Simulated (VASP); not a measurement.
# BH2F3 in VASP: notebook

The runs below take BH2F3 through single point, with r2SCAN+D3(BJ).

All numbers are computed with VASP 6.6.1; they aren't measurements. Logs are shortened: lines on timing, memory, paths and dates and some standing lists are left out, and cuts for length are marked.

### 1 The cell of the first run

The cell holds an amorphous packing of atoms, 18 atoms: a = 7.355 Å, b = 7.355 Å, c = 7.355 Å, α = 90.00°, β = 90.00°, γ = 90.00°.

### 2 Single point, r2SCAN+D3(BJ)

POSCAR

```
BH2F3
1.0
    7.3545300000      0.0000000000      0.0000000000
    0.0000000000      7.3545300000      0.0000000000
    0.0000000000      0.0000000000      7.3545300000
H B F
6 3 9
Direct
    0.8309028585      0.2591192095      0.4397697745
    0.9006829804      0.1861845692      0.4257104125
    0.6304413742      0.3997944124      0.8653306194
    0.6042126417      0.4021603012      0.7686011207
    0.5348540287      0.6393202557      0.3500155686
    0.4771616949      0.6687986860      0.4245546622
    0.0357602729      0.9142936394      0.0408183800
    0.2020795347      0.5107192438      0.8899956897
    0.5849727991      0.0090556433      0.7757531753
    0.1803106385      0.9652418305     -0.0488270495
   -0.0505402793      0.7715788772     -0.0254401029
   -0.0249913999      1.0012604476      0.1875442754
    0.2711798035      0.5642644737      1.0366128087
    0.1019779646      0.3632727040      0.8808176729
    0.2176209765      0.6075983102      0.7363624868
    0.7126764049      0.0905564326      0.8578930265
    0.4861901440      0.0867084640      0.6409111119
    0.5389059532     -0.1526270204      0.8266061869
```

INCAR.step1

```
SYSTEM = BH2F3
ALGO = Normal
EDIFF = 1E-4
ENCUT = 520
GGA = PE
ISMEAR = -1
LASPH = .True.
LCHARG = .False.
LREAL = Auto
LWAVE = .True.
NBANDS = 54
NELM = 60
PREC = Accurate
SIGMA = 0.02
```

INCAR.step2

```
SYSTEM = BH2F3
ALGO = Normal
EDIFF = 1E-6
ENCUT = 520
ISIF = 2
ISMEAR = -1
ISTART = 1
IVDW = 12
LASPH = .True.
LCHARG = .False.
LMIXTAU = .True.
LREAL = Auto
LWAVE = .False.
METAGGA = R2SCAN
NBANDS = 54
NELM = 60
PREC = Accurate
SIGMA = 0.02
VDW_A1 = 0.49484001
VDW_A2 = 5.73083694
VDW_S6 = 1.0
VDW_S8 = 0.78981345
```

KPOINTS

```
k-points
0
Gamma
  1 1 1
  0 0 0
```

Potentials or basis: VASP PAW PBE potentials, release 64 (H, B, F).

Run with:

```console
> cat potpaw_PBE.64/H/POTCAR potpaw_PBE.64/B/POTCAR potpaw_PBE.64/F/POTCAR > POTCAR
> cp INCAR.step1 INCAR
> mpirun -np 1 vasp_gam > vasp.out
> cp INCAR.step2 INCAR
> mpirun -np 1 vasp_gam > vasp.out
```

OUTCAR:

```text
SYSTEM = BH2F3
   EDIFF = 1E-6
   ENCUT = 520
   ISIF = 2
   ISMEAR = -1
   ISTART = 1
   IVDW = 12
   LASPH = .True.
   LREAL = Auto
   METAGGA = R2SCAN
   NELM = 60
   PREC = Accurate
 IVDW          = 12

 ion  position               nearest neighbor table
   1  0.831  0.259  0.440-   2 0.75
   2  0.901  0.186  0.426-   1 0.75
   3  0.630  0.400  0.865-   4 0.74
   4  0.604  0.402  0.769-   3 0.74
   5  0.535  0.639  0.350-   6 0.73
   6  0.477  0.669  0.425-   5 0.73
   7  0.036  0.914  0.041-  10 1.31  11 1.32  12 1.33
   8  0.202  0.511  0.890-  13 1.26  14 1.31  15 1.34
   9  0.585  0.009  0.776-  16 1.27  18 1.29  17 1.36
  10  0.180  0.965  0.951-   7 1.31
  11  0.949  0.772  0.975-   7 1.32
  12  0.975  0.001  0.188-   7 1.33
  13  0.271  0.564  0.037-   8 1.26
  14  0.102  0.363  0.881-   8 1.31
  15  0.218  0.608  0.736-   8 1.34
  16  0.713  0.091  0.858-   9 1.27
  17  0.486  0.087  0.641-   9 1.36
  18  0.539  0.847  0.827-   9 1.29

  LATTYP: Found a simple cubic cell.
 ALAT       =     7.3545300000

  Lattice vectors:

 A1 = (   7.3545300000,   0.0000000000,   0.0000000000)
 A2 = (   0.0000000000,   7.3545300000,   0.0000000000)
 A3 = (   0.0000000000,   0.0000000000,   7.3545300000)

Analysis of symmetry for initial positions (statically):
=====================================================================
 Subroutine PRICEL returns:
 Original cell was already a primitive cell.

 Routine SETGRP: Setting up the symmetry group for a
 simple cubic supercell.

 Subroutine GETGRP returns: Found  1 space group operations
 (whereof  1 operations were pure point group operations)
 out of a pool of 48 trial point group operations.

The static configuration has the point symmetry C_1 .

Analysis of symmetry for dynamics (positions and initial velocities):
=====================================================================
 Subroutine PRICEL returns:
 Original cell was already a primitive cell.

 Routine SETGRP: Setting up the symmetry group for a
 simple cubic supercell.

 Subroutine GETGRP returns: Found  1 space group operations
 (whereof  1 operations were pure point group operations)
 out of a pool of 48 trial point group operations.

[... 107 lines left out ...]
   NELM   =     60;   NELMIN=  2; NELMDL=  0     # of ELM steps
   EDIFF  = 0.1E-05   stopping-criterion for ELM
   LREAL  =      T    real-space projection
   EDIFFG = 0.1E-04   stopping-criterion for IOM
   NSW    =      0    number of steps for IOM
   IBRION =     -1    ionic relax: 0-MD 1-quasi-New 2-CG
   NFREE  =      0    steps in history (QN), initial steepest desc. (CG)
   ISIF   =      2    stress and relaxation
   ISYM   =      2    0-nonsym 1-usesym 2-fastsym
   POTIM  = 0.5000    time-step for ionic-motion
   TEBEG  =    0.0;   TEEND  =   0.0 temperature during run
   PSTRESS=    0.0 pullay stress
   NELECT =      78.0000    total number of electrons
   NUPDOWN=      -1.0000    fix difference up-down
   EMIN   =  10.00;   EMAX   =-10.00  energy-range for DOS
   EFERMI =   0.00;   METHOD = LEGACY
   ISMEAR =    -1;   SIGMA  =   0.02  broadening in eV -4-tet -1-fermi 0-gaus
   EFERMI_NEDOS =   21; number of points for ismear=-14 and -15
   IALGO  =     38    algorithm
   IMIX   =      4    mixing-type and parameters
     AMIX     =   0.40;   BMIX     =  1.00
     AMIX_MAG =   1.60;   BMIX_MAG =  1.00
  volume/ion in A,a.u.               =      22.10       149.14
  Fermi-wavevector in a.u.,A,eV,Ry     =   0.951082  1.797285 12.307253  0.904558
  Thomas-Fermi vector in A             =   2.079519
   LORBIT       =      0    0 simple, 1 ext, 2 COOP (PROOUT), +10 PAW based schemes
   METAGGA = R2SCAN    functional components
   LHFCALC =     F    Hartree Fock is set to
   AEXX    =    0.0000 exact exchange contribution
   IVDW    =    12    specifies the selected vdW correction
   LEPSILON=     F    determine dielectric tensor
   LRPA    =     F    only Hartree local field effects (RPA)
 non-spin polarized calculation
  energy-cutoff  :      520.00
  volume of cell :      397.80
 maximum number of plane-waves:      5390
 NGX is ok and might be reduce to    54
   NGX = 27   NGY = 27   NGZ = 27

 number of electron      78.0000002 magnetization

 Free energy of the ion-electron system (eV)
  ---------------------------------------------------
  ext. energy  EPLUGINS =         0.00000000
  ---------------------------------------------------
  free energy    TOTEN  =      -105.04397405 eV

  energy without entropy =     -105.04397405  energy(sigma->0) =     -105.04397405

 E-fermi :  -7.4803     XC(G=0):  -4.8554

 val. band max:       -8.0128691935   @ k =   0.0000   0.0000   0.0000
 cond. band min:       1.3977951910   @ k =   0.0000   0.0000   0.0000
 fundamental gap:      9.4106643846
 Fermi energy:        -7.4802754255

 k-point     1 :       0.0000    0.0000    0.0000
  band No.  band energies     occupation
      1     -31.8907      2.00000
      2     -31.8229      2.00000
      3     -31.6221      2.00000
      4     -30.7886      2.00000
      5     -30.6156      2.00000
      6     -30.5966      2.00000
[... 43 lines left out ...]
     50       4.9115      0.00000
     51       5.0552      0.00000
 [bands above 51 left out]

------------------------ aborting loop because EDIFF is reached ----------------------------------------

 Edisp (eV)   -0.18884

 E8    (eV) :    -0.0321

  FORCE on cell =-STRESS in cart. coord.  units (eV):
  Direction    XX          YY          ZZ          XY          YZ          ZX
  --------------------------------------------------------------------------------------
  -------------------------------------------------------------------------------------
  Total       1.97212     3.51765     1.12245     3.53091     1.72050     1.47251
  in kB       7.94291    14.16767     4.52078    14.22108     6.92949     5.93069
  external pressure =        8.88 kB  Pullay stress =        0.00 kB

 VOLUME and BASIS-vectors are now :
 -----------------------------------------------------------------------------
  energy-cutoff  :      520.00
  volume of cell :      397.80
      direct lattice vectors                 reciprocal lattice vectors
     7.354530000  0.000000000  0.000000000     0.135970619  0.000000000  0.000000000
     0.000000000  7.354530000  0.000000000     0.000000000  0.135970619  0.000000000
     0.000000000  0.000000000  7.354530000     0.000000000  0.000000000  0.135970619

 POSITION                                       TOTAL-FORCE (eV/Angst)
 -----------------------------------------------------------------------------------
      6.11090      1.90570      3.23430         0.176445     -0.178235      0.025324
      6.62410      1.36930      3.13090        -0.225172      0.270718      0.095324
      4.63660      2.94030      6.36410        -0.000709      0.165489      0.143627
      4.44370      2.95770      5.65270        -0.104929      0.161271     -0.153014
      3.93360      4.70190      2.57420         0.356842     -0.167584     -0.460040
      3.50930      4.91870      3.12240        -0.360307      0.179622      0.476193
[... 10 lines left out ...]
      3.57570      0.63770      4.71360         0.905887     -0.248890      0.837083
      3.96340      6.23203      6.07930        -0.262345     -1.395406      0.302913
 -----------------------------------------------------------------------------------
    total drift:                               -0.000468     -0.007118     -0.006664

  FREE ENERGIE OF THE ION-ELECTRON SYSTEM (eV)
  ---------------------------------------------------
  free  energy   TOTEN  =      -105.2328186182 eV

  energy  without entropy=     -105.2328186182  energy(sigma->0) =     -105.23281862
```

OSZICAR.step1:

```text
N       E                     dE             d eps       ncg     rms          rms(c)
DAV:   1     0.727835411243E+03    0.72784E+03   -0.42264E+04   116   0.129E+03
DAV:   2    -0.209295289975E+02   -0.74876E+03   -0.71752E+03   144   0.312E+02
DAV:   3    -0.946503117011E+02   -0.73721E+02   -0.73377E+02   128   0.111E+02
DAV:   4    -0.956173364353E+02   -0.96702E+00   -0.96619E+00   128   0.144E+01
DAV:   5    -0.956300815071E+02   -0.12745E-01   -0.12745E-01   136   0.156E+00    0.172E+01
DAV:   6    -0.902712351836E+02    0.53588E+01   -0.16081E+01   114   0.181E+01    0.790E+00
DAV:   7    -0.896201443041E+02    0.65109E+00   -0.55722E-01   128   0.335E+00    0.406E+00
DAV:   8    -0.894427011650E+02    0.17744E+00   -0.58165E-01   128   0.347E+00    0.598E-01
DAV:   9    -0.894466996960E+02   -0.39985E-02   -0.33758E-02   114   0.880E-01    0.324E-01
DAV:  10    -0.894480528873E+02   -0.13532E-02   -0.34842E-03   120   0.309E-01    0.902E-02
DAV:  11    -0.894479129478E+02    0.13994E-03   -0.62614E-04   120   0.166E-01    0.379E-02
DAV:  12    -0.894478048004E+02    0.10815E-03   -0.13310E-04    88   0.805E-02    0.189E-02
DAV:  13    -0.894477586786E+02    0.46122E-04   -0.49777E-05    88   0.596E-02
   1 F= -.89447759E+02 E0= -.89447759E+02  d E =-.579592E-11
```

Wall time 4.5 min (1 thread of AMD EPYC 7R43 (Zen 3), shared host); peak memory 0.41 GiB.

Results:

```
Free energy                : -105.2328 eV
Pressure                   : 0.9 GPa
Largest force              : 3.781 eV/Å
Band gap on the k mesh     : 9.41 eV
Dispersion energy per atom : -0.010 eV
```

Forces in eV/Å, atoms in the order of the input:
```
H    0.176 -0.178  0.025
H   -0.225  0.271  0.095
H   -0.001  0.165  0.144
H   -0.105  0.161 -0.153
H    0.357 -0.168 -0.460
H   -0.360  0.180  0.476
B   -0.458  0.289  0.260
B   -1.489 -0.086 -3.474
B   -2.592  0.035 -2.073
F    0.540  0.511  0.115
F   -0.450 -0.309  0.267
F    0.386 -0.516 -0.719
F    1.432  0.916  2.712
F   -0.163 -0.605  0.182
F    0.229 -0.268  0.500
F    2.080  1.246  0.963
F    0.906 -0.249  0.837
F   -0.262 -1.395  0.303
```

Caveat: the k points lie up to 0.85 Å⁻¹ apart; the PAW data sets were made with another functional, which shifts forces and pressure a little.

### 3 Single point, r2SCAN+D3(BJ)

POSCAR

```
BH2F3
1.0
    7.3545300000      0.0000000000      0.0000000000
    0.0000000000      7.3545300000      0.0000000000
    0.0000000000      0.0000000000      7.3545300000
H B F
6 3 9
Direct
    0.8044429760      0.2460932242      0.4151862865
    0.8824085292      0.1825133625      0.4104953002
    0.6405167971      0.4002295184      0.8733392888
    0.6305229566      0.4507426035      0.7909274964
    0.5371655293      0.6347924341      0.3596286914
    0.4793644189      0.6828852422      0.4261319214
    0.0332584135      0.9135593981      0.0451694398
    0.1879657844      0.5145264211      0.8810624200
    0.5829196427      0.0139777797      0.7743662749
    0.1811944475      0.9639501097     -0.0521447326
   -0.0580594545      0.7668335026     -0.0168467598
   -0.0155822330      0.9993432619      0.1993601223
    0.2694937678      0.5565141484      1.0457364373
    0.1035144326      0.3608796211      0.8837954295
    0.2214281538      0.6117046229      0.7432697943
    0.7197604742      0.0945947600      0.8620537274
    0.4962519699      0.0920793035      0.6456428895
    0.5315907339     -0.1540955030      0.8235332509
```

INCAR.step1

```
SYSTEM = BH2F3
ALGO = Normal
EDIFF = 1E-4
ENCUT = 520
GGA = PE
ISMEAR = -1
LASPH = .TRUE.
LCHARG = .FALSE.
LREAL = Auto
LWAVE = .TRUE.
NBANDS = 54
NELM = 80
PREC = Accurate
SIGMA = 0.02
```

Edit INCAR.step2 of step 2 so:

```diff
@@ -8,10 +8,10 @@
 IVDW = 12
-LASPH = .True.
-LCHARG = .False.
-LMIXTAU = .True.
+LASPH = .TRUE.
+LCHARG = .FALSE.
+LMIXTAU = .TRUE.
 LREAL = Auto
-LWAVE = .False.
+LWAVE = .FALSE.
 METAGGA = R2SCAN
 NBANDS = 54
-NELM = 60
+NELM = 80
 PREC = Accurate
```

KPOINTS

```
k-points
0
G
  1 1 1
  0 0 0
```

Potentials or basis: VASP PAW PBE potentials, release 64 (H, B, F).

Run with:

```console
> cat potpaw_PBE.64/H/POTCAR potpaw_PBE.64/B/POTCAR potpaw_PBE.64/F/POTCAR > POTCAR
> cp INCAR.step1 INCAR
> mpirun -np 1 vasp_gam > vasp.out
> cp INCAR.step2 INCAR
> mpirun -np 1 vasp_gam > vasp.out
```

It took 3.9 min on 1 thread of AMD EPYC 7R43 (Zen 3), shared host; peak memory 0.41 GiB.

The run converged. Its results:

```
Free energy                : -105.1686 eV
Pressure                   : -0.5 GPa
Largest force              : 4.310 eV/Å
Band gap on the k mesh     : 9.16 eV
Dispersion energy per atom : -0.010 eV
```

Forces on the atoms (eV/Å):
```
H   -0.045  0.055  0.082
H   -0.050  0.091  0.081
H    0.100 -0.440  0.903
H   -0.156  0.648 -0.909
H    0.077 -0.053 -0.105
H   -0.080  0.066  0.116
B    0.553  0.005 -0.186
B    1.747 -0.277  3.930
B    0.483 -1.635  1.617
F   -1.319 -0.138  1.023
F    0.353  0.923  0.573
F    0.491 -0.918 -1.579
F   -0.756  0.138 -1.420
F   -1.077 -1.024 -0.593
F    0.027  1.174 -1.949
F   -0.225 -0.379 -0.230
F   -0.663  1.025 -1.251
F    0.541  0.739 -0.101
```

Stress tensor (GPa, compression positive):
```
-1.03 -0.40  0.28
-0.40  0.04 -1.21
 0.28 -1.21 -0.53
```

Levels at points of the mesh, in eV from the valence-band top:
```csv
k point,band 35,band 36,band 37,band 38,band 39,band 40,band 41,band 42,band 43,band 44
"(0.00, 0.00, 0.00)",-0.59,-0.55,-0.40,-0.31,0.00,9.16,9.81,10.12,10.47,11.02
```

Caveat: the k points lie up to 0.85 Å⁻¹ apart; the PAW data sets were made with another functional, which shifts forces and pressure a little.
